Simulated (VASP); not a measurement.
# ZnO2 (R-3) in VASP: notebook

ZnO2 is run at these levels: LDA; tasks: single point.

All numbers are computed with VASP 6.6.1; they aren't measurements. Logs are shortened: lines on timing, memory, paths and dates and some standing lists are left out, and cuts for length are marked.

**1. The cell of the first run**

Symmetry: R-3, No. 148, trigonal system. Conventional cell: a = 6.305 Å, b = 6.305 Å, c = 9.264 Å, α = 90.00°, β = 90.00°, γ = 120.00°. Within 2.6 Å of Zn (site symmetry -1) lie 6 O at 1.96 to 2.17 Å. Zn (site symmetry -3) has 6 O at 2.04 Å within 2.7 Å. O (site symmetry 1) has 1 O at 1.39 Å within 1.9 Å. O (site symmetry 3) has 1 O at 1.62 Å and 3 Zn at 1.96 Å within 2.2 Å.

**2. Single point, LDA**

Input file INCAR:

```
PREC = Accurate
ENCUT = 600
EDIFF = 1E-6
ISMEAR = 0
SIGMA = 0.05
LREAL = False
LASPH = True
NELM = 120
ALGO = Normal
ISIF = 2
LWAVE = False
LCHARG = False
NBANDS = 60
GGA_COMPAT = False
```

Input file KPOINTS:

```
Automatic mesh
0
Gamma
  6 6 6
```

Input file POSCAR:

```
ZnO2
1.0
    4.7551833856      0.2966416439      0.2966416439
    0.2966416439      4.7551833856      0.2966416439
    0.2966416439      0.2966416439      4.7551833856
Zn O
4 8
Direct
    0.0000000000      0.5000000000      0.5000000000
    0.5000000000      0.5000000000      0.0000000000
    0.5000000000      0.0000000000      0.5000000000
    0.0000000000      0.0000000000      0.0000000000
    0.4124106084      0.0875893916      0.9124106084
    0.0875893916      0.9124106084      0.4124106084
    0.9124106084      0.4124106084      0.0875893916
    0.5875893916      0.5875893916      0.5875893916
    0.4124106084      0.4124106084      0.4124106084
    0.0875893916      0.5875893916      0.9124106084
    0.9124106084      0.0875893916      0.5875893916
    0.5875893916      0.9124106084      0.0875893916
```

Potentials or basis: VASP PAW LDA potentials, release 64 (Zn, O).

Run with:

```console
$ cat potpaw_LDA.64/Zn/POTCAR potpaw_LDA.64/O/POTCAR > POTCAR
$ mpirun -np 1 vasp_std > vasp.out
```

OUTCAR:

```text
PREC = Accurate
   ENCUT = 600
   EDIFF = 1E-6
   ISMEAR = 0
   LREAL = False
   LASPH = True
   NELM = 120
   ISIF = 2

 ion  position               nearest neighbor table
   1  0.000  0.500  0.500-   8 1.96   9 1.96   6 2.04  11 2.04  10 2.17   7 2.17
   2  0.500  0.500  0.000-   8 1.96   9 1.96   7 2.04  10 2.04   5 2.17  12 2.17
   3  0.500  0.000  0.500-   8 1.96   9 1.96   5 2.04  12 2.04  11 2.17   6 2.17
   4  0.000  0.000  0.000-   5 2.04   6 2.04   7 2.04  10 2.04  11 2.04  12 2.04
   5  0.412  0.088  0.912-  12 1.39   4 2.04   3 2.04   2 2.17
   6  0.088  0.912  0.412-  11 1.39   4 2.04   1 2.04   3 2.17
   7  0.912  0.412  0.088-  10 1.39   4 2.04   2 2.04   1 2.17
   8  0.588  0.588  0.588-   9 1.62   3 1.96   1 1.96   2 1.96
   9  0.412  0.412  0.412-   8 1.62   3 1.96   1 1.96   2 1.96
  10  0.088  0.588  0.912-   7 1.39   4 2.04   2 2.04   1 2.17
  11  0.912  0.088  0.588-   6 1.39   4 2.04   1 2.04   3 2.17
  12  0.588  0.912  0.088-   5 1.39   4 2.04   3 2.04   2 2.17

  LATTYP: Found a trigonal (rhomboedric) cell.
 ALAT       =     4.7736528529
 COS(alpha) =     0.1276635746

  Lattice vectors:

 A1 = (   4.7551833856,   0.2966416439,   0.2966416439)
 A2 = (   0.2966416439,   4.7551833856,   0.2966416439)
 A3 = (   0.2966416439,   0.2966416439,   4.7551833856)

Analysis of symmetry for initial positions (statically):
=====================================================================
 Subroutine PRICEL returns:
 Original cell was already a primitive cell.

 Routine SETGRP: Setting up the symmetry group for a
 trigonal (rhombohedral) supercell.

 Subroutine GETGRP returns: Found  6 space group operations
 (whereof  6 operations were pure point group operations)
 out of a pool of 12 trial point group operations.

The static configuration has the point symmetry S_6 .

Analysis of symmetry for dynamics (positions and initial velocities):
=====================================================================
 Subroutine PRICEL returns:
 Original cell was already a primitive cell.

 Routine SETGRP: Setting up the symmetry group for a
 trigonal (rhombohedral) supercell.

 Subroutine GETGRP returns: Found  6 space group operations
 (whereof  6 operations were pure point group operations)
 out of a pool of 12 trial point group operations.

The dynamic configuration has the point symmetry S_6 .

 Subroutine INISYM returns: Found  6 space group operations
 (whereof  6 operations are pure point group operations),
 and found     1 'primitive' translations

----------------------------------------------------------------------------------------

                                     Primitive cell

  volume of cell :     106.3200

  direct lattice vectors                    reciprocal lattice vectors
     4.755183386  0.296641644  0.296641644     0.211848879 -0.012439702 -0.012439702
     0.296641644  4.755183386  0.296641644    -0.012439702  0.211848879 -0.012439702
     0.296641644  0.296641644  4.755183386    -0.012439702 -0.012439702  0.211848879

  length of vectors
     4.773652853  4.773652853  4.773652853     0.212578079  0.212578079  0.212578079

  position of ions in fractional coordinates (direct lattice)
     0.000000000  0.500000000  0.500000000
     0.500000000  0.500000000  0.000000000
     0.500000000  0.000000000  0.500000000
     0.000000000  0.000000000  0.000000000
     0.412410608  0.087589392  0.912410608
     0.087589392  0.912410608  0.412410608
     0.912410608  0.412410608  0.087589392
     0.587589392  0.587589392  0.587589392
     0.412410608  0.412410608  0.412410608
     0.087589392  0.587589392  0.912410608
     0.912410608  0.087589392  0.587589392
     0.587589392  0.912410608  0.087589392

  ion indices of the primitive-cell ions
   primitive index   ion index
                 1           1
                 2           2
                 3           3
                 4           4
                 5           5
                 6           6
                 7           7
                 8           8
                 9           9
                10          10
                11          11
                12          12

----------------------------------------------------------------------------------------

 KPOINTS: Automatic mesh

Automatic generation of k-mesh.
 Grid dimensions read from file:
 generate k-points for:    6    6    6

 Generating k-lattice:

  Cartesian coordinates                     Fractional coordinates (reciprocal lattice)
     0.035308146 -0.002073284 -0.002073284     0.166666667  0.000000000  0.000000000
    -0.002073284  0.035308146 -0.002073284     0.000000000  0.166666667  0.000000000
    -0.002073284 -0.002073284  0.035308146     0.000000000  0.000000000  0.166666667

  Length of vectors
     0.035429680  0.035429680  0.035429680

  Shift w.r.t. Gamma in fractional coordinates (k-lattice)
     0.000000000  0.000000000  0.000000000

 Subroutine IBZKPT returns following result:
 ===========================================

 Found     40 irreducible k-points:

 Following reciprocal coordinates:
            Coordinates               Weight
  0.000000  0.000000  0.000000      1.000000
  0.166667  0.000000  0.000000      6.000000
  0.333333 -0.000000 -0.000000      6.000000
  0.500000  0.000000  0.000000      3.000000
  0.166667  0.166667  0.000000      6.000000
  0.333333  0.166667 -0.000000      6.000000
[... 16 lines left out ...]
  0.333333  0.333333  0.166667      6.000000
  0.500000  0.333333  0.166667      6.000000
 [... further k-points ...]
   k-points           NKPTS =     40   k-points in BZ     NKDIM =     40   number of bands    NBANDS=     60
   number of dos      NEDOS =    301   number of ions     NIONS =     12
   total plane-waves  NPLWV =  64000
   dimension x,y,z NGX =    40 NGY =   40 NGZ =   40
   dimension x,y,z NGXF=    80 NGYF=   80 NGZF=   80
   ions per type =               4   8
   NGX,Y,Z   is equivalent  to a cutoff of  13.93, 13.93, 13.93 a.u.
   NGXF,Y,Z  is equivalent  to a cutoff of  27.86, 27.86, 27.86 a.u.
 SYSTEM =  unknown system
   PREC   = accura    normal or accurate (medium, high low for compatibility)
   ISTART =      0    job   : 0-new  1-cont  2-samecut
   ICHARG =      2    charge: 1-file 2-atom 10-const
   ISPIN  =      1    spin polarized calculation?
   LNONCOLLINEAR =      F non collinear calculations
   LSORBIT =      F    spin-orbit coupling
   LASPH  =      T    aspherical Exc in radial PAW
   ENCUT  =  600.0 eV  44.10 Ry    6.64 a.u.   9.53  9.53  9.53*2*pi/ulx,y,z
   NELM   =    120;   NELMIN=  2; NELMDL= -5     # of ELM steps
   EDIFF  = 0.1E-05   stopping-criterion for ELM
   LREAL  =      F    real-space projection
   EDIFFG = 0.1E-04   stopping-criterion for IOM
   NSW    =      0    number of steps for IOM
   IBRION =     -1    ionic relax: 0-MD 1-quasi-New 2-CG
   NFREE  =      0    steps in history (QN), initial steepest desc. (CG)
   ISIF   =      2    stress and relaxation
   ISYM   =      2    0-nonsym 1-usesym 2-fastsym
   POTIM  = 0.5000    time-step for ionic-motion
   TEBEG  =    0.0;   TEEND  =   0.0 temperature during run
   PSTRESS=    0.0 pullay stress
   NELECT =      96.0000    total number of electrons
   NUPDOWN=      -1.0000    fix difference up-down
   EMIN   =  10.00;   EMAX   =-10.00  energy-range for DOS
   EFERMI =   0.00;   METHOD = LEGACY
   ISMEAR =     0;   SIGMA  =   0.05  broadening in eV -4-tet -1-fermi 0-gaus
   EFERMI_NEDOS =   21; number of points for ismear=-14 and -15
   IALGO  =     38    algorithm
   IMIX   =      4    mixing-type and parameters
     AMIX     =   0.40;   BMIX     =  1.00
     AMIX_MAG =   1.60;   BMIX_MAG =  1.00
  volume/ion in A,a.u.               =       8.86        59.79
  Fermi-wavevector in a.u.,A,eV,Ry     =   1.582317  2.990146 34.065290  2.503728
  Thomas-Fermi vector in A             =   2.682259
   LORBIT       =      0    0 simple, 1 ext, 2 COOP (PROOUT), +10 PAW based schemes
   GGA     = CA    functional components
   LHFCALC =     F    Hartree Fock is set to
   AEXX    =    0.0000 exact exchange contribution
   IVDW    =     0    specifies the selected vdW correction
   LEPSILON=     F    determine dielectric tensor
   LRPA    =     F    only Hartree local field effects (RPA)
 non-spin polarized calculation
 Gauss-broadening in eV      SIGMA  =   0.05
  energy-cutoff  :      600.00
  volume of cell :      106.32
 maximum number of plane-waves:      3571
 NGX is ok and might be reduce to    40
   NGX = 19   NGY = 19   NGZ = 19

 number of electron      96.0000123 magnetization

 Free energy of the ion-electron system (eV)
  ---------------------------------------------------
  ext. energy  EPLUGINS =         0.00000000
  ---------------------------------------------------
  free energy    TOTEN  =       -60.86922645 eV

  energy without entropy =      -60.86677718  energy(sigma->0) =      -60.86800181

 E-fermi :   4.1333     XC(G=0): -12.7238

 val. band max:        4.1194819289   @ k =   0.3333  -0.0000  -0.0000
 cond. band min:       4.1662267688   @ k =   0.3333   0.3333   0.1667
 fundamental gap:      0.0467448398
 Fermi energy:         4.1332629927

 k-point     1 :       0.0000    0.0000    0.0000
  band No.  band energies     occupation
      1     -19.8505      2.00000
      2     -19.1389      2.00000
      3     -19.1389      2.00000
      4     -17.4901      2.00000
      5     -13.5021      2.00000
      6     -11.6435      2.00000
[... 52 lines left out ...]
     59      13.9900      0.00000
     60      14.9859      0.00000

 k-point     2 :       0.1667    0.0000    0.0000
  band No.  band energies     occupation
      1     -19.8006      2.00000
      2     -19.1739      2.00000
      3     -19.1330      2.00000
      4     -17.4928      2.00000
      5     -13.5339      2.00000
      6     -11.6484      2.00000
[... 1383 lines left out ...]
      4     -17.4586      2.00000
      5     -13.7868      2.00000
      6     -11.7371      2.00000
[... 52 lines left out ...]
     59      12.7333      0.00000
     60      13.9148      0.00000

 [... further k-points ...]

------------------------ aborting loop because EDIFF is reached ----------------------------------------

  FORCE on cell =-STRESS in cart. coord.  units (eV):
  Direction    XX          YY          ZZ          XY          YZ          ZX
  --------------------------------------------------------------------------------------
  -------------------------------------------------------------------------------------
  Total        8.0505855      8.0505855      8.0505855     -8.5542455     -8.5542455     -8.5542455
  in kB      121.3173968    121.3173968    121.3173968   -128.9072439   -128.9072439   -128.9072439
  external PRESSURE =     121.3173968 kB  Pullay stress =       0.0000000 kB

 VOLUME and BASIS-vectors are now :
 -----------------------------------------------------------------------------
  energy-cutoff  :      600.00
  volume of cell :      106.32
      direct lattice vectors                 reciprocal lattice vectors
     4.755183386  0.296641644  0.296641644     0.211848879 -0.012439702 -0.012439702
     0.296641644  4.755183386  0.296641644    -0.012439702  0.211848879 -0.012439702
     0.296641644  0.296641644  4.755183386    -0.012439702 -0.012439702  0.211848879

 POSITION                                       TOTAL-FORCE (eV/Angst)
 -----------------------------------------------------------------------------------
      0.29664      2.52591      2.52591         0.000000      0.000000      0.000000
      2.52591      2.52591      0.29664         0.000000      0.000000      0.000000
      2.52591      0.29664      2.52591         0.000000      0.000000      0.000000
      0.00000      0.00000      0.00000         0.000000      0.000000      0.000000
      2.25773      0.80950      4.48700        -1.164993      1.573933     -1.235407
      0.80950      4.48700      2.25773         1.573933     -1.235407     -1.164993
      4.48700      2.25773      0.80950        -1.235407     -1.164993      1.573933
      3.14270      3.14270      3.14270        -0.733815     -0.733815     -0.733815
      2.20576      2.20576      2.20576         0.733815      0.733815      0.733815
      0.86147      3.09074      4.53897         1.235407      1.164993     -1.573933
      4.53897      0.86147      3.09074        -1.573933      1.235407      1.164993
      3.09074      4.53897      0.86147         1.164993     -1.573933      1.235407
 -----------------------------------------------------------------------------------
    total drift:                                0.000000      0.000000     -0.000000

  FREE ENERGIE OF THE ION-ELECTRON SYSTEM (eV)
  ---------------------------------------------------
  free  energy   TOTEN  =       -60.8692264513 eV

  energy  without entropy=      -60.8667771766  energy(sigma->0) =      -60.86800181
```

Run time: 2.9 min. Hardware: 1 thread of Intel Xeon 6975P-C (Granite Rapids), shared host; peak memory 0.34 GiB.

What came out:

```
Free energy            : -60.8692 eV
Pressure               : 12.1 GPa
Largest force          : 2.315 eV/Å
Band gap on the k mesh : zero (band 48 reaches 4.20 eV, above the bottom of band 49 at 4.01 eV)
```

Forces on the atoms (eV/Å):
```
Zn   0.000  0.000  0.000
Zn   0.000  0.000  0.000
Zn   0.000  0.000  0.000
Zn   0.000  0.000  0.000
O   -1.165  1.574 -1.235
O    1.574 -1.235 -1.165
O   -1.235 -1.165  1.574
O   -0.734 -0.734 -0.734
O    0.734  0.734  0.734
O    1.235  1.165 -1.574
O   -1.574  1.235  1.165
O    1.165 -1.574  1.235
```

Caveat: forces of over 1 eV/Å act on the atoms, so gaps and moduli don't describe the material at rest.

**3. Single point, LDA**

This run uses another cell than the first one, of 9.05 Å³/atom, 1.021 times its volume.

Input file INCAR:

```
ALGO = Normal ; EDIFF = 1E-6
ENCUT = 600 ; GGA = CA
GGA_COMPAT = F ; ISIF = 2
ISMEAR = 0 ; LASPH = T
LCHARG = T ; LELF = T
LREAL = F ; LVHAR = T
LWAVE = F ; NBANDS = 60
NELM = 120 ; PREC = Accurate
SIGMA = 0.05
```

Input file KPOINTS:

```
k-points
0
Gamma
  6 6 6
```

POSCAR: that of step 2 with these lines changed.

```diff
@@ -2,5 +2,5 @@
 1.0
-    4.7551833856      0.2966416439      0.2966416439
-    0.2966416439      4.7551833856      0.2966416439
-    0.2966416439      0.2966416439      4.7551833856
+    4.7880523134      0.2986920996      0.2986920996
+    0.2986920996      4.7880523134      0.2986920996
+    0.2986920996      0.2986920996      4.7880523134
 Zn O
```

Potentials or basis: VASP PAW LDA potentials, release 64 (Zn, O).

Run with:

```console
$ cat potpaw_LDA.64/Zn/POTCAR potpaw_LDA.64/O/POTCAR > POTCAR
$ mpirun -np 1 vasp_std > vasp.out
```

Run time: 3.5 min. Hardware: 1 thread of Intel Xeon 6975P-C (Granite Rapids), shared host; peak memory 0.34 GiB.

Results (log left out):

| Item | Value |
| --- | --- |
| Free energy | -61.0126 eV |
| Pressure | 7.4 GPa |
| Largest force | 2.049 eV/Å |
| Band gap on the k mesh | zero (band 48 reaches 3.94 eV, above the bottom of band 49 at 3.74 eV) |

Forces in eV/Å, atoms in the order of the input:
```
Zn   0.000  0.000  0.000
Zn   0.000  0.000  0.000
Zn   0.000  0.000  0.000
Zn   0.000  0.000  0.000
O   -1.024  1.397 -1.096
O    1.397 -1.096 -1.024
O   -1.096 -1.024  1.397
O   -0.696 -0.696 -0.696
O    0.696  0.696  0.696
O    1.096  1.024 -1.397
O   -1.397  1.096  1.024
O    1.024 -1.397  1.096
```

Stress tensor (GPa, compression positive):
```
  7.45 -12.40 -12.40
-12.40   7.45 -12.40
-12.40 -12.40   7.45
```

Levels at points of the mesh, in eV from the Fermi level:
```
           k point  band 44  band 45  band 46  band 47  band 48  band 49  band 50  band 51  band 52  band 53
(0.00, 0.00, 0.00)    -0.54    -0.54    -0.50     0.07     0.07     0.23     2.80     4.25     4.25     4.46
(0.50, 0.00, 0.00)    -1.66    -1.59    -1.24    -0.50    -0.04     0.09     3.04     3.55     4.37     5.42
(0.50, 0.50, 0.00)    -1.75    -1.55    -1.44    -1.20    -1.12     0.27     3.46     3.49     4.02     5.53
(0.50, 0.50, 0.50)    -2.30    -2.30    -2.05    -1.68    -1.68     0.74     3.92     4.80     4.80     5.76
```

Caveat: forces of over 1 eV/Å act on the atoms, so gaps and moduli don't describe the material at rest.
